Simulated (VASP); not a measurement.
A run of VASP 6.6.1 is set up as follows.

The input INCAR:

```
ALGO     = Normal         # electronic algorithm
EDIFF    = 1E-6           # SCF threshold, eV
ENCUT    = 500            # plane-wave cutoff, eV
GGA      = PE             # functional
GGA_COMPAT= False        
ISIF     = 2              # what is computed and relaxed
ISMEAR   = 0              # smearing method
LASPH    = True           # aspherical terms in the spheres
LCHARG   = False          # write CHGCAR
LREAL    = False          # projectors in reciprocal space
LWAVE    = False          # write WAVECAR
NBANDS   = 18             # bands
NELM     = 120            # most SCF steps
PREC     = Accurate       # precision mode
SIGMA    = 0.1            # smearing width, eV
```

KPOINTS

```
k-points
0
Gamma
  6 6 4
```

The input POSCAR:

```
Sc
1.0
    3.3090000000      0.0000000000      0.0000000000
   -1.6545000000      2.8656780611      0.0000000000
    0.0000000000      0.0000000000      5.2733000000
Sc
2
Direct
    0.3333333333      0.6666666667      0.2500000000
    0.6666666667      0.3333333333      0.7500000000
```

Potentials or basis: VASP PAW PBE potentials, release 64 (Sc_sv).

The run is started by

```bash
$ cat potpaw_PBE.64/Sc_sv/POTCAR > POTCAR
$ mpirun -np 1 vasp_std > vasp.out
```

Problem. What does it give for the pressure?

Solution. -0.8 GPa.

Problem. What does it give for the band gap on the k mesh?

Solution. Zero (bands 11 and 12 overlap by 1.33 eV).

Stress tensor (GPa, compression positive):
```
-0.04  0.00  0.00
 0.00 -0.04  0.00
 0.00  0.00 -2.38
```

Caveat: the k points lie up to 0.37 Å⁻¹ apart, too coarse for converged energies and pressures of a metal.

Cost: the PBE single point behind this (2 atoms in its input) took 13 s of wall time on one MPI rank of Intel Xeon Platinum 8259CL (Skylake/Cascade Lake). The host was shared with other jobs, which can slow a run.
